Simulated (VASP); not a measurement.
# CsCaH3 (P4/mmm) in VASP: further runs

CsCaH3 is run at these levels: LDA; tasks: single point.

All numbers are computed with VASP 6.6.1; they aren't measurements. Logs are shortened: lines on timing, memory, paths and dates and some standing lists are left out, and cuts for length are marked.

### Step 1. The cell of the first run

Symmetry: P4/mmm, No. 123, tetragonal system. The conventional cell has a = 4.547 Å, b = 4.547 Å, c = 4.774 Å, α = 90.00°, β = 90.00°, γ = 90.00°. Cs (site symmetry 4/mmm) has 12 H at 3.21 to 3.30 Å and 8 Ca at 4.00 Å within 4.2 Å. Within 3.0 Å of Ca (site symmetry 4/mmm) lie 6 H at 2.27 to 2.39 Å. Within 3.0 Å of H (site symmetry mmm) lie 2 Ca at 2.27 Å. Within 3.3 Å of H (site symmetry 4/mmm) lie 2 Ca at 2.39 Å and 4 Cs at 3.21 Å and 8 H at 3.30 Å.

### Step 2. Single point, LDA

INCAR reads:

```
SYSTEM = CsCaH3
PREC = Accurate ; ENCUT = 520
EDIFF = 1E-6 ; ISMEAR = 0
SIGMA = 0.05 ; LREAL = .FALSE.
LASPH = .TRUE. ; NELM = 60
ALGO = Normal ; ISIF = 2
LWAVE = .FALSE. ; LCHARG = .TRUE.
LELF = .TRUE. ; LVHAR = .TRUE.
NBANDS = 19
```

KPOINTS reads:

```
regular mesh
0
G
  6 6 6
  0 0 0
```

POSCAR reads:

```
CsCaH3
1.0
    4.5466377059      0.0000000000      0.0000000000
    0.0000000000      4.5466377059      0.0000000000
    0.0000000000      0.0000000000      4.7739695912
Cs Ca H
1 1 3
Direct
    0.0000000000      0.0000000000      0.0000000000
    0.5000000000      0.5000000000      0.5000000000
    0.5000000000      0.0000000000      0.5000000000
    0.0000000000      0.5000000000      0.5000000000
    0.5000000000      0.5000000000      0.0000000000
```

Potentials or basis: VASP PAW LDA potentials, release 64 (Cs_sv, Ca_sv, H).

Launch:

```bash
$ cat potpaw_LDA.64/Cs_sv/POTCAR potpaw_LDA.64/Ca_sv/POTCAR potpaw_LDA.64/H/POTCAR > POTCAR
$ mpirun -np 1 vasp_std > vasp.out
```

OUTCAR:

```text
SYSTEM = CsCaH3
   PREC = Accurate
   ENCUT = 520
   EDIFF = 1E-6
   ISMEAR = 0
   LREAL = .FALSE.
   LASPH = .TRUE.
   NELM = 60
   ISIF = 2

 ion  position               nearest neighbor table
   1  0.000  0.000  0.000-
   2  0.500  0.500  0.500-
   3  0.500  0.000  0.500-
   4  0.000  0.500  0.500-
   5  0.500  0.500  0.000-

  LATTYP: Found a simple tetragonal cell.
 ALAT       =     4.5466377059
 C/A-ratio  =     1.0500000000

  Lattice vectors:

 A1 = (   4.5466377059,   0.0000000000,   0.0000000000)
 A2 = (   0.0000000000,   4.5466377059,   0.0000000000)
 A3 = (   0.0000000000,   0.0000000000,   4.7739695912)

Analysis of symmetry for initial positions (statically):
=====================================================================
 Subroutine PRICEL returns:
 Original cell was already a primitive cell.

 Routine SETGRP: Setting up the symmetry group for a
 simple tetragonal supercell.

 Subroutine GETGRP returns: Found 16 space group operations
 (whereof 16 operations were pure point group operations)
 out of a pool of 16 trial point group operations.

The static configuration has the point symmetry D_4h.

Analysis of symmetry for dynamics (positions and initial velocities):
=====================================================================
 Subroutine PRICEL returns:
 Original cell was already a primitive cell.

 Routine SETGRP: Setting up the symmetry group for a
 simple tetragonal supercell.

 Subroutine GETGRP returns: Found 16 space group operations
 (whereof 16 operations were pure point group operations)
 out of a pool of 16 trial point group operations.

The dynamic configuration has the point symmetry D_4h.

 Subroutine INISYM returns: Found 16 space group operations
 (whereof 16 operations are pure point group operations),
 and found     1 'primitive' translations

----------------------------------------------------------------------------------------

                                     Primitive cell

  volume of cell :      98.6871

  direct lattice vectors                    reciprocal lattice vectors
     4.546637706  0.000000000  0.000000000     0.219942750  0.000000000  0.000000000
     0.000000000  4.546637706  0.000000000     0.000000000  0.219942750  0.000000000
     0.000000000  0.000000000  4.773969591     0.000000000  0.000000000  0.209469286

  length of vectors
     4.546637706  4.546637706  4.773969591     0.219942750  0.219942750  0.209469286

  position of ions in fractional coordinates (direct lattice)
     0.000000000  0.000000000  0.000000000
     0.500000000  0.500000000  0.500000000
     0.500000000  0.000000000  0.500000000
     0.000000000  0.500000000  0.500000000
     0.500000000  0.500000000  0.000000000

  ion indices of the primitive-cell ions
   primitive index   ion index
                 1           1
                 2           2
                 3           3
                 4           4
                 5           5

----------------------------------------------------------------------------------------

 KPOINTS: regular mesh

Automatic generation of k-mesh.
 Grid dimensions read from file:
 generate k-points for:    6    6    6

 Generating k-lattice:

  Cartesian coordinates                     Fractional coordinates (reciprocal lattice)
     0.036657125  0.000000000  0.000000000     0.166666667  0.000000000  0.000000000
     0.000000000  0.036657125  0.000000000     0.000000000  0.166666667  0.000000000
     0.000000000  0.000000000  0.034911548     0.000000000  0.000000000  0.166666667

  Length of vectors
     0.036657125  0.036657125  0.034911548

  Shift w.r.t. Gamma in fractional coordinates (k-lattice)
     0.000000000  0.000000000  0.000000000

 Subroutine IBZKPT returns following result:
 ===========================================

 Found     40 irreducible k-points:

 Following reciprocal coordinates:
            Coordinates               Weight
  0.000000  0.000000  0.000000      1.000000
  0.166667  0.000000  0.000000      4.000000
  0.333333  0.000000  0.000000      4.000000
  0.500000  0.000000  0.000000      2.000000
  0.166667  0.166667  0.000000      4.000000
  0.333333  0.166667  0.000000      8.000000
[... 16 lines left out ...]
  0.333333  0.000000  0.333333      8.000000
  0.500000  0.000000  0.333333      4.000000
 [... further k-points ...]
   k-points           NKPTS =     40   k-points in BZ     NKDIM =     40   number of bands    NBANDS=     19
   number of dos      NEDOS =    301   number of ions     NIONS =      5
   total plane-waves  NPLWV =  46656
   dimension x,y,z NGX =    36 NGY =   36 NGZ =   36
   dimension x,y,z NGXF=    72 NGYF=   72 NGZF=   72
   ions per type =               1   1   3
   NGX,Y,Z   is equivalent  to a cutoff of  13.16, 13.16, 12.54 a.u.
   NGXF,Y,Z  is equivalent  to a cutoff of  26.33, 26.33, 25.07 a.u.
 SYSTEM =  CsCaH3
   PREC   = accura    normal or accurate (medium, high low for compatibility)
   ISTART =      0    job   : 0-new  1-cont  2-samecut
   ICHARG =      2    charge: 1-file 2-atom 10-const
   ISPIN  =      1    spin polarized calculation?
   LNONCOLLINEAR =      F non collinear calculations
   LSORBIT =      F    spin-orbit coupling
   LASPH  =      T    aspherical Exc in radial PAW
   ENCUT  =  520.0 eV  38.22 Ry    6.18 a.u.   8.45  8.45  8.88*2*pi/ulx,y,z
   NELM   =     60;   NELMIN=  2; NELMDL= -5     # of ELM steps
   EDIFF  = 0.1E-05   stopping-criterion for ELM
   LREAL  =      F    real-space projection
   EDIFFG = 0.1E-04   stopping-criterion for IOM
   NSW    =      0    number of steps for IOM
   IBRION =     -1    ionic relax: 0-MD 1-quasi-New 2-CG
   NFREE  =      0    steps in history (QN), initial steepest desc. (CG)
   ISIF   =      2    stress and relaxation
   ISYM   =      2    0-nonsym 1-usesym 2-fastsym
   POTIM  = 0.5000    time-step for ionic-motion
   TEBEG  =    0.0;   TEEND  =   0.0 temperature during run
   PSTRESS=    0.0 pullay stress
   NELECT =      22.0000    total number of electrons
   NUPDOWN=      -1.0000    fix difference up-down
   EMIN   =  10.00;   EMAX   =-10.00  energy-range for DOS
   EFERMI =   0.00;   METHOD = LEGACY
   ISMEAR =     0;   SIGMA  =   0.05  broadening in eV -4-tet -1-fermi 0-gaus
   EFERMI_NEDOS =   21; number of points for ismear=-14 and -15
   IALGO  =     38    algorithm
   IMIX   =      4    mixing-type and parameters
     AMIX     =   0.40;   BMIX     =  1.00
     AMIX_MAG =   1.60;   BMIX_MAG =  1.00
  volume/ion in A,a.u.               =      19.74       133.19
  Fermi-wavevector in a.u.,A,eV,Ry     =   0.992649  1.875834 13.406522  0.985352
  Thomas-Fermi vector in A             =   2.124475
   LORBIT       =      0    0 simple, 1 ext, 2 COOP (PROOUT), +10 PAW based schemes
   GGA     = CA    functional components
   LHFCALC =     F    Hartree Fock is set to
   AEXX    =    0.0000 exact exchange contribution
   IVDW    =     0    specifies the selected vdW correction
   LEPSILON=     F    determine dielectric tensor
   LRPA    =     F    only Hartree local field effects (RPA)
 non-spin polarized calculation
 Gauss-broadening in eV      SIGMA  =   0.05
  energy-cutoff  :      520.00
  volume of cell :       98.69
 maximum number of plane-waves:      2690
 NGX is ok and might be reduce to    36

 number of electron      22.0000000 magnetization

 Free energy of the ion-electron system (eV)
  ---------------------------------------------------
  ext. energy  EPLUGINS =         0.00000000
  ---------------------------------------------------
  free energy    TOTEN  =       -15.87047030 eV

  energy without entropy =      -15.87047030  energy(sigma->0) =      -15.87047030

 E-fermi :  -0.2558     XC(G=0):  -8.3887

 val. band max:       -0.4599356334   @ k =   0.5000   0.0000   0.5000
 cond. band min:       2.2436284915   @ k =   0.5000   0.5000   0.0000
 fundamental gap:      2.7035641249
 Fermi energy:        -0.2557860845

 k-point     1 :       0.0000    0.0000    0.0000
  band No.  band energies     occupation
      1     -39.0690      2.00000
      2     -20.6696      2.00000
      3     -20.3946      2.00000
      4     -20.3675      2.00000
      5     -20.3675      2.00000
      6      -7.4434      2.00000
[... 11 lines left out ...]
     18       6.8162      0.00000
     19       6.8162      0.00000

 k-point     2 :       0.1667    0.0000    0.0000
  band No.  band energies     occupation
      1     -39.0688      2.00000
      2     -20.6696      2.00000
      3     -20.3942      2.00000
      4     -20.3682      2.00000
      5     -20.3671      2.00000
      6      -7.5357      2.00000
[... 11 lines left out ...]
     18       6.1684      0.00000
     19       6.3139      0.00000

 k-point     3 :       0.3333    0.0000    0.0000
  band No.  band energies     occupation
      1     -39.0683      2.00000
      2     -20.6707      2.00000
      3     -20.3933      2.00000
      4     -20.3683      2.00000
      5     -20.3663      2.00000
      6      -7.8328      2.00000
[... 11 lines left out ...]
     18       5.3526      0.00000
     19       6.8054      0.00000

 k-point     4 :       0.5000    0.0000    0.0000
  band No.  band energies     occupation
      1     -39.0681      2.00000
      2     -20.6717      2.00000
      3     -20.3929      2.00000
      4     -20.3678      2.00000
      5     -20.3659      2.00000
      6      -7.9662      2.00000
[... 407 lines left out ...]
     18       5.9773      0.00000
     19       6.9855      0.00000

 k-point    23 :       0.3333    0.0000    0.3333
  band No.  band energies     occupation
      1     -39.0680      2.00000
      2     -20.6508      2.00000
      3     -20.4020      2.00000
      4     -20.3819      2.00000
      5     -20.3657      2.00000
      6      -7.7561      2.00000
[... 11 lines left out ...]
     18       6.7067      0.00000
     19       7.0412      0.00000

 k-point    24 :       0.5000    0.0000    0.3333
  band No.  band energies     occupation
      1     -39.0677      2.00000
      2     -20.6401      2.00000
      3     -20.4063      2.00000
      4     -20.3895      2.00000
      5     -20.3653      2.00000
      6      -7.8640      2.00000
[... 11 lines left out ...]
     18       7.0976      0.00000
     19       7.2451      0.00000

 [... further k-points ...]

------------------------ aborting loop because EDIFF is reached ----------------------------------------

  FORCE on cell =-STRESS in cart. coord.  units (eV):
  Direction    XX          YY          ZZ          XY          YZ          ZX
  --------------------------------------------------------------------------------------
  -------------------------------------------------------------------------------------
  Total       -1.0325785     -1.0325785     -2.0936533      0.0000000      0.0000000      0.0000000
  in kB      -16.7638322    -16.7638322    -33.9903004      0.0000000      0.0000000      0.0000000
  external PRESSURE =     -22.5059883 kB  Pullay stress =       0.0000000 kB

 VOLUME and BASIS-vectors are now :
 -----------------------------------------------------------------------------
  energy-cutoff  :      520.00
  volume of cell :       98.69
      direct lattice vectors                 reciprocal lattice vectors
     4.546637706  0.000000000  0.000000000     0.219942750  0.000000000  0.000000000
     0.000000000  4.546637706  0.000000000     0.000000000  0.219942750  0.000000000
     0.000000000  0.000000000  4.773969591     0.000000000  0.000000000  0.209469286

 POSITION                                       TOTAL-FORCE (eV/Angst)
 -----------------------------------------------------------------------------------
      0.00000      0.00000      0.00000         0.000000      0.000000      0.000000
      2.27332      2.27332      2.38698         0.000000      0.000000      0.000000
      2.27332      0.00000      2.38698         0.000000      0.000000      0.000000
      0.00000      2.27332      2.38698         0.000000      0.000000      0.000000
      2.27332      2.27332      0.00000         0.000000      0.000000      0.000000
 -----------------------------------------------------------------------------------
    total drift:                                0.000000      0.000000      0.000000

  FREE ENERGIE OF THE ION-ELECTRON SYSTEM (eV)
  ---------------------------------------------------
  free  energy   TOTEN  =       -15.8704703024 eV

  energy  without entropy=      -15.8704703024  energy(sigma->0) =      -15.87047030
```

It took 26 s on 1 thread of Intel Xeon 8481C, shared host; peak memory 0.23 GiB.

What came out:

```yaml
Free_energy: -15.8705 eV
Pressure: -2.3 GPa
Band_gap_on_the_k_mesh: 2.70 eV (least direct gap 2.75 eV)
```

Caveat: spin-orbit coupling is left out, which moves the levels of the heavy elements.

### Step 3. Single point, LDA

INCAR reads:

```
SYSTEM = CsCaH3
ALGO = Normal
EDIFF = 1E-6
ENCUT = 520
ISIF = 2
ISMEAR = 0
LASPH = .True.
LCHARG = .False.
LREAL = .False.
LWAVE = .False.
NBANDS = 19
NELM = 80
PREC = Accurate
SIGMA = 0.05
```

KPOINTS reads:

```
k-points
0
Gamma
  6 6 6
  0 0 0
```

POSCAR, as its differences from that of step 2:

```diff
@@ -2,5 +2,5 @@
 1.0
-    4.5466377059      0.0000000000      0.0000000000
-    0.0000000000      4.5466377059      0.0000000000
-    0.0000000000      0.0000000000      4.7739695912
+    4.6844977852      0.0000000000      0.0000000000
+    0.0000000000      4.6844977852      0.0000000000
+    0.0000000000      0.0000000000      4.4971178738
 Cs Ca H
```

Potentials or basis: VASP PAW LDA potentials, release 64 (Cs_sv, Ca_sv, H).

Launch:

```bash
$ cat potpaw_LDA.64/Cs_sv/POTCAR potpaw_LDA.64/Ca_sv/POTCAR potpaw_LDA.64/H/POTCAR > POTCAR
$ mpirun -np 1 vasp_std > vasp.out
```

It took 21 s on 1 thread of Intel Xeon 8481C, shared host; peak memory 0.23 GiB.

It converged, with:

```yaml
Free_energy: -15.8751 eV
Pressure: -2.3 GPa
Band_gap_on_the_k_mesh: 2.75 eV
```

Stress tensor (GPa, compression positive):
```
-2.79  0.00  0.00
 0.00 -2.79  0.00
 0.00  0.00 -1.24
```

Levels at points of the mesh, in eV from the valence-band top:
```tsv
k point	band 9	band 10	band 11	band 12	band 13	band 14
(0.00, 0.00, 0.00)	-2.85	-0.72	-0.71	5.20	5.39	5.39
(0.50, 0.00, 0.00)	-1.35	-0.94	-0.44	4.63	5.11	5.21
(0.50, 0.50, 0.00)	-1.63	-0.02	-0.02	2.79	4.35	4.35
(0.00, 0.00, 0.50)	-1.17	-0.89	-0.39	4.67	5.03	5.03
(0.50, 0.00, 0.50)	-1.50	-0.07	0.00	2.75	4.10	4.10
(0.50, 0.50, 0.50)	-0.66	-0.66	-0.61	4.36	4.36	4.52
```

Caveat: spin-orbit coupling is left out, which moves the levels of the heavy elements. A k mesh can miss the band edges.
